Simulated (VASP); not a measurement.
# C3N4: single point with r2SCAN

C3N4:

```xyz
7
Lattice="3.4568 0.0000 0.0000 0.0000 3.4568 0.0000 0.0000 0.0000 3.4568" Properties=species:S:1:pos:R:3 pbc="T T T"
C     0.0268    0.0151    1.7252
C     1.6449    0.0394    0.0013
C    -0.0439    1.7880   -0.0082
N     0.8698    0.8685    2.5256
N     2.5805    2.6392    2.6746
N     0.8306    2.6639    0.7910
N     2.6238    0.8486    0.8093
```

```yaml
Program: VASP 6.6.1
Task: single point
Functional: r2SCAN
Potentials_or_basis: VASP PAW PBE potentials, release 64 (C, N)
Cutoff: 580 eV
k_mesh: 2 × 2 × 2
Occupations: gaussian, width 0.01 eV
Spin: no spin polarisation
Dipole_correction: no
Further_INCAR_settings: ALGO = Normal; EDIFF = 1e-06; NBANDS = 25
```

| Quantity | Value |
| --- | --- |
| Pressure | 1.0 GPa |
| Largest force | 3.370 eV/Å |
| Band gap on the k mesh | 2.01 eV |

Forces in eV/Å, atoms in the order of the input:
```
C   -1.817  0.472 -0.443
C    3.213  0.089 -1.012
C   -0.144 -1.254 -0.042
N   -1.033  0.349  1.459
N    0.401  0.058 -2.479
N   -0.441 -0.920  1.719
N   -0.179  1.207  0.798
```

Stress tensor (GPa, compression positive):
```
-1.45 -3.46  1.57
-3.46  2.24  3.50
 1.57  3.50  2.08
```

Levels at points of the mesh, in eV from the valence-band top:
| k point | band 13 | band 14 | band 15 | band 16 | band 17 | band 18 | band 19 | band 20 |
| --- | --- | --- | --- | --- | --- | --- | --- | --- |
| (0.00, 0.00, 0.00) | -6.53 | -0.53 | -0.24 | 0.00 | 2.01 | 2.51 | 3.34 | 5.54 |
| (0.50, 0.00, 0.00) | -4.32 | -4.19 | -1.71 | -1.44 | 3.21 | 6.44 | 7.88 | 8.53 |
| (0.00, 0.50, 0.00) | -4.34 | -4.26 | -1.63 | -1.38 | 3.15 | 5.81 | 7.98 | 8.81 |
| (0.00, 0.00, 0.50) | -4.34 | -4.18 | -1.62 | -1.48 | 3.16 | 5.95 | 7.66 | 8.78 |
| (0.50, 0.50, 0.00) | -5.54 | -4.38 | -1.16 | -0.88 | 5.57 | 5.86 | 8.21 | 8.92 |
| (0.00, 0.50, 0.50) | -5.17 | -4.33 | -1.35 | -0.77 | 5.69 | 6.15 | 8.20 | 8.61 |
| (0.50, 0.00, 0.50) | -5.51 | -4.39 | -1.24 | -0.79 | 5.83 | 5.98 | 7.73 | 8.48 |
| (0.50, 0.50, 0.50) | -5.20 | -0.76 | -0.48 | -0.25 | 5.07 | 5.39 | 5.85 | 6.64 |

Run time: 38 s on 1 thread of Intel Xeon 8481C, on a shared host, peak memory 0.16 GiB.

Caveat: the k points lie up to 0.91 Å⁻¹ apart; the PAW data sets were made with another functional, which shifts forces and pressure a little.
